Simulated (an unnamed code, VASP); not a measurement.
GaSiGeP: VASP beside the unnamed code

File INCAR:

```
  PREC = Accurate
  ENCUT = 410
  EDIFF = 1E-6
  ISMEAR = 0
  SIGMA = 0.1
  LREAL = F
  LASPH = T
  NELM = 200
  ALGO = Normal
  ISIF = 2
  LWAVE = F
  LCHARG = T
  ISPIN = 2
  MAGMOM = 0.5 2 4 1
  LORBIT = 11
  LDIPOL = T
  IDIPOL = 3
  DIPOL = 0.5 0.5 0.385
  GGA = PE
  IVDW = 12
  LELF = T
  LVHAR = T
  LVACPOTAV = T
  NBANDS = 30
  GGA_COMPAT = F
  NELMDL = -8
```

Contents of KPOINTS:

```
Automatic mesh
0
Gamma
  9 9 1
```

The input POSCAR:

```
GaSiGeP
1.0
    3.9009294053      0.0000000000      0.0000000000
   -1.9504647027      3.3783039634      0.0000000000
    0.0000000000      0.0000000000     18.4848146972
Ga P Si Ge
1 1 1 1
Direct
    0.3333333333      0.6666666667      0.2649096005
    0.6666666667      0.3333333333      0.2434430679
    1.0000000000      0.5000000000      0.5320483250
    0.6666666667      0.8333333333      0.5002378995
```

Input for the unnamed code:

```yaml
crystal:
  lattice:
    - [3.9009294053, 0.0, 0.0]
    - [-1.9504647027, 3.3783039634, 0.0]
    - [0.0, 0.0, 18.4848146972]
  atoms:
    - { symbol: Ga, position: [0.3333333333, 0.6666666667, 0.2649096005], spin: 0.5 }
    - { symbol: P, position: [0.6666666667, 0.3333333333, 0.2434430679], spin: 2.0 }
    - { symbol: Si, position: [1.0, 0.5, 0.532048325], spin: 4.0 }
    - { symbol: Ge, position: [0.6666666667, 0.8333333333, 0.5002378995], spin: 1.0 }
basis:
  ecutwfc: 420
kpoints:
  mp_grid: { grid: [9, 9, 1] }
hamiltonian:
  xc: pbe
  pseudopotentials: { kind: paw, paw: { folder: soft_1 } }
  dispersion: d3bj
scf:
  occupations: { method: gaussian, width: 0.1 }
output:
  forces: true
  eigenvalues: true
efield:
  axis: 3
  dipole_correction: true
  ramp_width: 0.04
magnetization:
  spin_polarized: true
```

Alike in both runs: task single point; functional PBE; dispersion D3(BJ); k mesh 9 × 9 × 1; occupations gaussian, width 0.1 eV; collinear spin.

|  | VASP | unnamed code |
| --- | --- | --- |
| version | VASP 6.6.1 | unnamed code |
| potentials or method | VASP PAW PBE potentials, release 64 (Ga_d, P, Si, Ge_d) | scalar-relativistic, plane waves, PAW |
| plane-wave cutoff (eV) | 410 | 420 |
| valence electrons in the cell | 36 | 36 |

The unnamed code gave:

```
gap on the k mesh at the Fermi level (eV) : 0.07
rms of the force components (eV/Å)        : 0.043
net moment per atom (μB)                  : 0.00
```

Q: Which values does VASP return?

A: gap on the k mesh at the Fermi level (eV): 0.07; rms of the force components (eV/Å): 0.041; net moment per atom (μB): 0.00.

Atom by atom the forces differ by 0.004 eV/Å (rms over components). The unnamed code's warnings: seeded moment not kept.

Run times:

- unnamed code: 32 s of wall time on 1 thread of an Intel Xeon Platinum 8488C (Sapphire Rapids), started by `dft run input.yaml --threads 1 --pin off --max-ram 3072MiB --backend cpu --events-out ev --progress --plain --runs-dir out`.

Each run was timed once on a host shared with other jobs, which can slow it. A run may also have computed things that aren't shown. The unnamed code was a development build.
